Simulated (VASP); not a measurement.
A run of VASP 6.6.1 is set up as follows.

File INCAR:

```
SYSTEM = HfO2
PREC = Accurate
ENCUT = 600
EDIFF = 1E-8
ISMEAR = 0
SIGMA = 0.01
LREAL = .FALSE.
LASPH = .TRUE.
NELM = 120
ALGO = Normal
ISIF = 2
LWAVE = .FALSE.
LCHARG = .FALSE.
NBANDS = 18
IBRION = 8
NSW = 1
LEPSILON = .TRUE.
GGA_COMPAT = .FALSE.
```

Contents of KPOINTS:

```
Automatic mesh
0
G
  8 8 8
  0 0 0
```

The input POSCAR:

```
HfO2
1.0
    0.0000000000      2.5005395298      2.5005395298
    2.5005395298      0.0000000000      2.5005395298
    2.5005395298      2.5005395298      0.0000000000
Hf O
1 2
Direct
    0.0000000000      0.0000000000      0.0000000000
    0.2500000000      0.2500000000      0.2500000000
    0.7500000000      0.7500000000      0.7500000000
```

Potentials or basis: VASP PAW LDA potentials, release 64 (Hf_pv, O).

Launch:

```console
$ cat potpaw_LDA.64/Hf_pv/POTCAR potpaw_LDA.64/O/POTCAR > POTCAR
$ mpirun -np 1 vasp_std > vasp.out
```

Problem. Estimate the electronic dielectric tensor (diagonal).

Solution. 5.34.

Problem. Predict the Born charges (mean of the diagonal).

Solution. Hf +5.55; O -2.77 e.

Problem. Estimate the highest phonon frequency at Γ, LO-TO splitting left out.

Solution. 595 cm⁻¹.

Phonon frequencies in cm⁻¹ (negative: imaginary):
```tsv
q point	frequencies
(0.000, 0.000, 0.000)	0 0 0 247 247 247 595 595 595
```

Caveat: the cell stands under pressure or tension, which shifts response properties.

Run time: the LDA phonon run behind this took 5.8 min (wall time) on one MPI rank of Intel Xeon 8481C. The host was shared with other jobs, which can slow a run.
